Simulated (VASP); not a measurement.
Here is a VASP 6.6.1 calculation.

File INCAR:

```
SYSTEM = Al5BP6
PREC = Accurate ; ENCUT = 600
EDIFF = 1E-6 ; ISMEAR = 0
SIGMA = 0.1 ; LREAL = .False.
LASPH = .True. ; NELM = 100
ALGO = Normal ; ISIF = 3
LWAVE = .False. ; LCHARG = .False.
GGA = PE ; IBRION = 2
NSW = 80 ; EDIFFG = -0.025
```

File KPOINTS:

```
Automatic mesh
0
Gamma
  2 3 3
  0 0 0
```

Contents of POSCAR:

```
Al5BP6
1.0
    0.0735367902      0.0230265357      6.0769654998
    6.6816002266      0.0519579174      0.0774919612
   -3.2958032369      5.5914957670     -0.0177318601
Al B P
5 1 6
Direct
   -0.0234250211      0.6520117193     -0.0010932093
   -0.0060841996      0.3032402014      0.2904887457
    0.0129997002      0.9931524995      0.6533779457
    0.5136010968      0.6713064888      0.3314947330
    0.5164597861      0.3502970470      0.6545786300
    0.4906536997      0.0171074539      0.0379952865
    0.3993570540      0.6863611902     -0.0029214272
    0.3757273141      0.3182679921      0.2935100191
    0.3794126369      0.9758539860      0.6712997399
    0.8275440566     -0.0102633279     -0.0087292759
    0.8796559871      0.6920133650      0.3550380739
    0.8840979491      0.3506513847      0.7249607385
```

Potentials or basis: VASP PAW PBE potentials, release 64 (Al, B, P).

Run with:

```bash
$ cat potpaw_PBE.64/Al/POTCAR potpaw_PBE.64/B/POTCAR potpaw_PBE.64/P/POTCAR > POTCAR
$ mpirun -np 1 vasp_std > vasp.out
```

(1) Estimate the space group after relaxing (to 0.1 Å).

(2) Estimate the band gap on the k mesh.

(3) Estimate the relaxed volume.

(4) What does it give for the relaxed cell?

Results:

(1) P31m (No. 157).

(2) 1.69 eV (least direct gap 1.99 eV).

(3) 19.10 Å³/atom.

(4) a = 6.201 Å, b = 6.533 Å, c = 6.533 Å, α = 120.01°, β = 89.99°, γ = 90.01°.

Caveat: the k points lie up to 0.51 Å⁻¹ apart in the final cell.

The PBE cell relaxation behind this (12 atoms in its input) took 13 min of wall time on one MPI rank of AMD EPYC 9R45 (Zen 5). The host was shared with other jobs, which can slow a run.
